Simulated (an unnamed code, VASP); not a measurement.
# Two plane-wave programs on TiSi2

The input POSCAR:

```
TiSi2
1.0
    4.3746400000      0.0000000000      0.0000000000
   -2.1873200000      3.7885500000      0.0000000000
    0.0000000000      0.0000000000      2.5610100000
Ti Si
1 2
Direct
    0.0000000000      0.0000000000      0.0000000000
    0.3333300000      0.6666700000      0.5000000000
    0.6666700000      0.3333300000      0.5000000000
```

The input INCAR.step1:

```
ALGO = Normal
EDIFF = 1E-5
ENCUT = 520
GGA = PE
ISIF = 2
ISMEAR = -1
LASPH = T
LCHARG = F
LREAL = F
LWAVE = T
NBANDS = 17
NELM = 100
PREC = Accurate
SIGMA = 0.05
```

The input INCAR.step2:

```
AEXX = 0.5
ALGO = Normal
EDIFF = 1E-6
ENCUT = 520
ISIF = 2
ISMEAR = -1
ISTART = 1
LASPH = T
LCHARG = F
LHFCALC = T
LMIXTAU = T
LREAL = F
LWAVE = F
METAGGA = R2SCAN
NBANDS = 17
NELM = 100
PREC = Accurate
PRECFOCK = Normal
SIGMA = 0.05
```

Contents of KPOINTS:

```
k-points
0
Gamma
  4 4 6
```

Contents of input.yaml:

```yaml
crystal:
  lattice:
    - [4.37464, 0.0, 0.0]
    - [-2.18732, 3.78855, 0.0]
    - [0.0, 0.0, 2.56101]
  atoms:
    - { symbol: Ti, position: [0.0, 0.0, 0.0] }
    - { symbol: Si, position: [0.33333, 0.66667, 0.5] }
    - { symbol: Si, position: [0.66667, 0.33333, 0.5] }
hamiltonian:
  xc: { exchange: r2scan, correlation: r2scan, exx: { coeff: 0.5 } }
  pseudopotentials: { kind: paw }
kpoints:
  mp_grid: { grid: [4, 4, 6] }
scf:
  occupations: { method: fermi_dirac, width: 0.05 }
output:
  forces: true
  stress: true
  eigenvalues: true
```

Alike in both runs: task single point; functional r2SCAN-based global hybrid with a share of 0.5 of exact exchange; k mesh 4 × 4 × 6; occupations fermi-dirac, width 0.05 eV; no spin polarisation.

|  | VASP | unnamed code |
| --- | --- | --- |
| version | VASP 6.6.1 | unnamed code |
| potentials or method | VASP PAW PBE potentials, release 64 (Ti_sv, Si) | unnamed-code PAW |
| plane-wave cutoff (eV) | 520 | 500 |
| valence electrons in the cell | 20 | 20 |

```tsv
	VASP	unnamed code	unnamed code less VASP
gap on the k mesh at the Fermi level (eV)	none	none	-
pressure (GPa)	-6.0	-5.4	+0.53
traceless stress, the component that is largest in VASP (GPa)	-14.02	-13.97	+0.048
rms of the force components (eV/Å)	0.019	0.000	-0.0188
```

VASP's potentials were made for PBE, not for r2SCAN-based global hybrid. Atom by atom the forces differ by 0.019 eV/Å (rms over components). A gap of «none» marks a metal or a gap that the smearing closes. With one functional, cell and mesh, what is left measures potentials, basis and numerics.

The k mesh is coarse, so the values compare programs but aren't converged.

Time and hardware:

|  | VASP | unnamed code |
| --- | --- | --- |
| wall time | not given | 22 s |
| run on | 1 core | 2 threads |
| processor | Intel Xeon Platinum 8259CL (Skylake/Cascade Lake) | Arm Neoverse V2 |
| launch command | `mpirun -np 1 vasp_std > vasp.out` | `dft run input.yaml --threads 2 --pin off --max-ram 5632MiB --backend cpu --events-out ev --progress --plain --runs-dir out` |

Each run was timed once on a shared host, so it is rough. A run may also have computed things that aren't shown. The unnamed code was a development build.
